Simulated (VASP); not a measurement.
# SiPSe4 (I222) in VASP: single point with PBE

Aim: the single point of SiPSe4 with PBE.

Everything below comes from runs of VASP 6.6.1. Logs are shortened: lines on timing, memory, paths and dates and some standing lists are left out, and cuts for length are marked.

### 1 The cell of the first run

Symmetry: I222, No. 23, orthorhombic system. Conventional cell: a = 5.642 Å, b = 6.018 Å, c = 9.715 Å, α = 90.00°, β = 90.00°, γ = 90.00°. Within 2.7 Å of Se (site symmetry 1) lie 1 Si at 2.03 Å and 1 P at 2.32 Å. Within 2.7 Å of Si (site symmetry 222) lie 4 Se at 2.03 Å. Within 3.1 Å of P (site symmetry 222) lie 4 Se at 2.32 Å and 2 Si at 2.82 Å.

### 2 Single point, PBE

File INCAR:

```
SYSTEM = SiPSe4
PREC = Accurate ; ENCUT = 500
EDIFF = 1E-6 ; ISMEAR = 0
SIGMA = 0.0273 ; LREAL = .False.
LASPH = .True. ; NELM = 120
ALGO = Normal ; ISIF = 2
LWAVE = .False. ; LCHARG = .True.
GGA = PE ; LELF = .True.
LVHAR = .True. ; NBANDS = 26
GGA_COMPAT = .False.
```

File KPOINTS:

```
Automatic mesh
0
Gamma
  5 5 5
  0 0 0
```

File POSCAR:

```
SiPSe4
1.0
    0.0000000000      5.6419730000      0.0000000000
    6.0181040000      0.0000000000      0.0000000000
    3.0090520000      2.8209860000     -4.8574700000
Se Si P
4 1 1
Direct
    0.4050000000      0.3150000000      0.7700000000
    0.8250000000      0.9150000000      0.7700000000
    0.5950000000      0.0850000000      0.2300000000
    0.1750000000      0.6850000000      0.2300000000
    0.5000000000      0.0000000000      0.0000000000
    0.0000000000      0.0000000000      0.0000000000
```

Potentials or basis: VASP PAW PBE potentials, release 64 (Se, Si, P).

The run is started by

```sh
> cat potpaw_PBE.64/Se/POTCAR potpaw_PBE.64/Si/POTCAR potpaw_PBE.64/P/POTCAR > POTCAR
> mpirun -np 1 vasp_std > vasp.out
```

OUTCAR:

```text
SYSTEM = SiPSe4
   PREC = Accurate
   ENCUT = 500
   EDIFF = 1E-6
   ISMEAR = 0
   LREAL = .False.
   LASPH = .True.
   NELM = 120
   ISIF = 2
   GGA = PE

 ion  position               nearest neighbor table
   1  0.405  0.315  0.770-   5 2.03   6 2.32
   2  0.825  0.915  0.770-   5 2.03   6 2.32
   3  0.595  0.085  0.230-   5 2.03   6 2.32
   4  0.175  0.685  0.230-   5 2.03   6 2.32
   5  0.500  0.000  0.000-   1 2.03   3 2.03   2 2.03   4 2.03   6 2.82   6 2.82
   6  0.000  0.000  0.000-   2 2.32   4 2.32   3 2.32   1 2.32   5 2.82   5 2.82

  LATTYP: Found a body centered orthorhombic cell.
 ALAT       =     5.6419730000
 B/A-ratio  =     1.0666665721
 C/A-ratio  =     1.7219047308

  Lattice vectors:

 A1 = (   3.0090520000,   2.8209870000,   4.8574700000)
 A2 = (  -3.0090520000,  -2.8209860000,   4.8574700000)
 A3 = (   3.0090520000,  -2.8209870000,  -4.8574700000)

Analysis of symmetry for initial positions (statically):
=====================================================================
 Subroutine PRICEL returns:
 Original cell was already a primitive cell.

 Routine SETGRP: Setting up the symmetry group for a
 body centered orthorhombic supercell.

 Subroutine GETGRP returns: Found  4 space group operations
 (whereof  4 operations were pure point group operations)
 out of a pool of  8 trial point group operations.

The static configuration has the point symmetry D_2 .

Analysis of symmetry for dynamics (positions and initial velocities):
=====================================================================
 Subroutine PRICEL returns:
 Original cell was already a primitive cell.

 Routine SETGRP: Setting up the symmetry group for a
 body centered orthorhombic supercell.

 Subroutine GETGRP returns: Found  4 space group operations
 (whereof  4 operations were pure point group operations)
 out of a pool of  8 trial point group operations.

The dynamic configuration has the point symmetry D_2 .

 Subroutine INISYM returns: Found  4 space group operations
 (whereof  4 operations are pure point group operations),
 and found     1 'primitive' translations

----------------------------------------------------------------------------------------

                                     Primitive cell

  volume of cell :     164.9304

  direct lattice vectors                    reciprocal lattice vectors
     0.000000000  5.641973000  0.000000000     0.000000000  0.177242961  0.102934225
     6.018104000  0.000000000  0.000000000     0.166165291  0.000000000  0.102934244
     3.009052000  2.820986000 -4.857470000     0.000000000  0.000000000 -0.205868487

  length of vectors
     5.641973000  6.018104000  6.372391290     0.204964685  0.195464478  0.205868487

  position of ions in fractional coordinates (direct lattice)
     0.405000000  0.315000000  0.770000000
     0.825000000  0.915000000  0.770000000
     0.595000000  0.085000000  0.230000000
     0.175000000  0.685000000  0.230000000
     0.500000000  0.000000000  0.000000000
     0.000000000  0.000000000  0.000000000

  ion indices of the primitive-cell ions
   primitive index   ion index
                 1           1
                 2           2
                 3           3
                 4           4
                 5           5
                 6           6

----------------------------------------------------------------------------------------

 KPOINTS: Automatic mesh

Automatic generation of k-mesh.
 Grid dimensions read from file:
 generate k-points for:    5    5    5

 Generating k-lattice:

  Cartesian coordinates                     Fractional coordinates (reciprocal lattice)
     0.000000000  0.035448592  0.020586845     0.200000000  0.000000000  0.000000000
     0.033233058  0.000000000  0.020586849     0.000000000  0.200000000  0.000000000
     0.000000000  0.000000000 -0.041173697     0.000000000  0.000000000  0.200000000

  Length of vectors
     0.040992937  0.039092896  0.041173697

  Shift w.r.t. Gamma in fractional coordinates (k-lattice)
     0.000000000  0.000000000  0.000000000

 Subroutine IBZKPT returns following result:
 ===========================================

 Found     27 irreducible k-points:

 Following reciprocal coordinates:
            Coordinates               Weight
  0.000000  0.000000  0.000000      1.000000
  0.200000  0.000000 -0.000000      4.000000
  0.400000  0.000000 -0.000000      4.000000
  0.000000  0.200000  0.000000      4.000000
  0.200000  0.200000 -0.000000      8.000000
  0.400000  0.200000 -0.000000      8.000000
[... 16 lines left out ...]
 -0.400000 -0.200000  0.200000      4.000000
 -0.200000 -0.200000  0.200000      8.000000
 [... further k-points ...]
   k-points           NKPTS =     27   k-points in BZ     NKDIM =     27   number of bands    NBANDS=     26
   number of dos      NEDOS =    301   number of ions     NIONS =      6
   total plane-waves  NPLWV =  96768
   dimension x,y,z NGX =    42 NGY =   48 NGZ =   48
   dimension x,y,z NGXF=    84 NGYF=   96 NGZF=   96
   ions per type =               4   1   1
   NGX,Y,Z   is equivalent  to a cutoff of  12.38, 13.26, 12.52 a.u.
   NGXF,Y,Z  is equivalent  to a cutoff of  24.75, 26.52, 25.04 a.u.
 SYSTEM =  SiPSe4
   PREC   = accura    normal or accurate (medium, high low for compatibility)
   ISTART =      0    job   : 0-new  1-cont  2-samecut
   ICHARG =      2    charge: 1-file 2-atom 10-const
   ISPIN  =      1    spin polarized calculation?
   LNONCOLLINEAR =      F non collinear calculations
   LSORBIT =      F    spin-orbit coupling
   LASPH  =      T    aspherical Exc in radial PAW
   ENCUT  =  500.0 eV  36.75 Ry    6.06 a.u.  10.29 10.97 11.62*2*pi/ulx,y,z
   NELM   =    120;   NELMIN=  2; NELMDL= -5     # of ELM steps
   EDIFF  = 0.1E-05   stopping-criterion for ELM
   LREAL  =      F    real-space projection
   EDIFFG = 0.1E-04   stopping-criterion for IOM
   NSW    =      0    number of steps for IOM
   IBRION =     -1    ionic relax: 0-MD 1-quasi-New 2-CG
   NFREE  =      0    steps in history (QN), initial steepest desc. (CG)
   ISIF   =      2    stress and relaxation
   ISYM   =      2    0-nonsym 1-usesym 2-fastsym
   POTIM  = 0.5000    time-step for ionic-motion
   TEBEG  =    0.0;   TEEND  =   0.0 temperature during run
   PSTRESS=    0.0 pullay stress
   NELECT =      33.0000    total number of electrons
   NUPDOWN=      -1.0000    fix difference up-down
   EMIN   =  10.00;   EMAX   =-10.00  energy-range for DOS
   EFERMI =   0.00;   METHOD = LEGACY
   ISMEAR =     0;   SIGMA  =   0.03  broadening in eV -4-tet -1-fermi 0-gaus
   EFERMI_NEDOS =   21; number of points for ismear=-14 and -15
   IALGO  =     38    algorithm
   IMIX   =      4    mixing-type and parameters
     AMIX     =   0.40;   BMIX     =  1.00
     AMIX_MAG =   1.60;   BMIX_MAG =  1.00
  volume/ion in A,a.u.               =      27.49       185.50
  Fermi-wavevector in a.u.,A,eV,Ry     =   0.957516  1.809442 12.474314  0.916836
  Thomas-Fermi vector in A             =   2.086541
   LORBIT       =      0    0 simple, 1 ext, 2 COOP (PROOUT), +10 PAW based schemes
   GGA     = PE    functional components
   LHFCALC =     F    Hartree Fock is set to
   AEXX    =    0.0000 exact exchange contribution
   IVDW    =     0    specifies the selected vdW correction
   LEPSILON=     F    determine dielectric tensor
   LRPA    =     F    only Hartree local field effects (RPA)
 non-spin polarized calculation
 Gauss-broadening in eV      SIGMA  =   0.03
  energy-cutoff  :      500.00
  volume of cell :      164.93
 maximum number of plane-waves:      4217
 NGX is ok and might be reduce to    42

 number of electron      32.9999999 magnetization

 Free energy of the ion-electron system (eV)
  ---------------------------------------------------
  ext. energy  EPLUGINS =         0.00000000
  ---------------------------------------------------
  free energy    TOTEN  =       -22.71296964 eV

  energy without entropy =      -22.71079961  energy(sigma->0) =      -22.71188463

 E-fermi :   2.9181     XC(G=0):  -8.2005

 val. band max:        2.9156816961   @ k =   0.2000   0.4000   0.0000
 cond. band min:       2.9294468875   @ k =   0.4000   0.0000  -0.0000
 fundamental gap:      0.0137651914
 Fermi energy:         2.9180621242

 k-point     1 :       0.0000    0.0000    0.0000
  band No.  band energies     occupation
      1     -13.9284      2.00000
      2     -11.2926      2.00000
      3     -10.8765      2.00000
      4     -10.6286      2.00000
      5      -8.1147      2.00000
      6      -4.5990      2.00000
[... 18 lines left out ...]
     25       8.7817      0.00000
     26       9.1038      0.00000

 k-point     2 :       0.2000    0.0000   -0.0000
  band No.  band energies     occupation
      1     -13.7738      2.00000
      2     -11.7187      2.00000
      3     -10.8776      2.00000
      4     -10.6720      2.00000
      5      -7.6153      2.00000
      6      -4.5151      2.00000
[... 18 lines left out ...]
     25       8.7250      0.00000
     26       9.3467      0.00000

 k-point     3 :       0.4000    0.0000   -0.0000
  band No.  band energies     occupation
      1     -13.3559      2.00000
      2     -12.4709      2.00000
      3     -10.8669      2.00000
      4     -10.7531      2.00000
      5      -6.8000      2.00000
      6      -4.4357      2.00000
[... 18 lines left out ...]
     25       8.9485      0.00000
     26       9.3220      0.00000

 k-point     4 :       0.0000    0.2000    0.0000
  band No.  band energies     occupation
      1     -13.9018      2.00000
      2     -11.2937      2.00000
      3     -10.9181      2.00000
      4     -10.6725      2.00000
      5      -8.1169      2.00000
      6      -4.4704      2.00000
[... 18 lines left out ...]
     25       8.8567      0.00000
     26       9.0572      0.00000
[... 496 lines left out ...]
      1     -13.8526      2.00000
      2     -11.2959      2.00000
      3     -10.9586      2.00000
      4     -10.7926      2.00000
      5      -8.1435      2.00000
      6      -4.2442      2.00000
[... 18 lines left out ...]
     25       8.4102      0.00000
     26       8.7836      0.00000

 k-point    23 :      -0.4000   -0.2000    0.2000
  band No.  band energies     occupation
      1     -13.3009      2.00000
      2     -12.4990      2.00000
      3     -10.9070      2.00000
      4     -10.8034      2.00000
      5      -6.7749      2.00000
      6      -4.3422      2.00000
[... 18 lines left out ...]
     25       8.7421      0.00000
     26       9.5799      0.00000

 k-point    24 :      -0.2000   -0.2000    0.2000
  band No.  band energies     occupation
      1     -13.6878      2.00000
      2     -11.7446      2.00000
      3     -10.9414      2.00000
      4     -10.8438      2.00000
      5      -7.6051      2.00000
      6      -4.1955      2.00000
[... 18 lines left out ...]
     25       8.6914      0.00000
     26       9.0565      0.00000

 [... further k-points ...]
[... 5 lines left out ...]
  --------------------------------------------------------------------------------------
  -------------------------------------------------------------------------------------
  Total       18.3954807     20.2517359     16.0610858      0.0000000      0.0000017      0.0000000
  in kB      178.6984987    196.7306465    156.0215776      0.0000000      0.0000161      0.0000000
  external PRESSURE =     177.1502409 kB  Pullay stress =       0.0000000 kB

 VOLUME and BASIS-vectors are now :
 -----------------------------------------------------------------------------
  energy-cutoff  :      500.00
  volume of cell :      164.93
      direct lattice vectors                 reciprocal lattice vectors
     0.000000000  5.641973000  0.000000000     0.000000000  0.177242961  0.102934225
     6.018104000  0.000000000  0.000000000     0.166165291  0.000000000  0.102934244
     3.009052000  2.820986000 -4.857470000     0.000000000  0.000000000 -0.205868487

 POSITION                                       TOTAL-FORCE (eV/Angst)
 -----------------------------------------------------------------------------------
      4.21267      4.45716     -3.74025         3.707612     -3.496743      3.472474
      7.82354      6.82679     -3.74025        -3.707612      3.496744      3.472474
      1.20362      4.00580     -1.11722         3.707612      3.496743     -3.472474
      4.81448      1.63617     -1.11722        -3.707612     -3.496744     -3.472474
      0.00000      2.82099      0.00000         0.000000     -0.000000      0.000000
      0.00000      0.00000      0.00000        -0.000000     -0.000000      0.000000
 -----------------------------------------------------------------------------------
    total drift:                                0.000005      0.000000     -0.000001

  FREE ENERGIE OF THE ION-ELECTRON SYSTEM (eV)
  ---------------------------------------------------
  free  energy   TOTEN  =       -22.7129696405 eV

  energy  without entropy=      -22.7107996124  energy(sigma->0) =      -22.71188463
```

Run time: 2.5 min. Hardware: 1 thread of Intel Xeon 8481C, shared host; peak memory 0.34 GiB.

Results:

| Item | Value |
| --- | --- |
| Free energy | -22.7130 eV |
| Pressure | 17.7 GPa |
| Largest force | 6.167 eV/Å |
| Band gap on the k mesh | zero (an odd number of electrons rules out a gap without spin polarisation) |

Forces in eV/Å, atoms in the order of the input:
```
Se   3.708 -3.497  3.472
Se  -3.708  3.497  3.472
Se   3.708  3.497 -3.472
Se  -3.708 -3.497 -3.472
Si   0.000  0.000  0.000
P    0.000  0.000  0.000
```

Stress tensor (GPa, compression positive):
```
17.87  0.00  0.00
 0.00 19.67  0.00
 0.00  0.00 15.60
```

Caveat: the cell stands under pressure; an odd number of electrons without spin polarisation forces a metal; a magnetic or distorted state may lie lower.
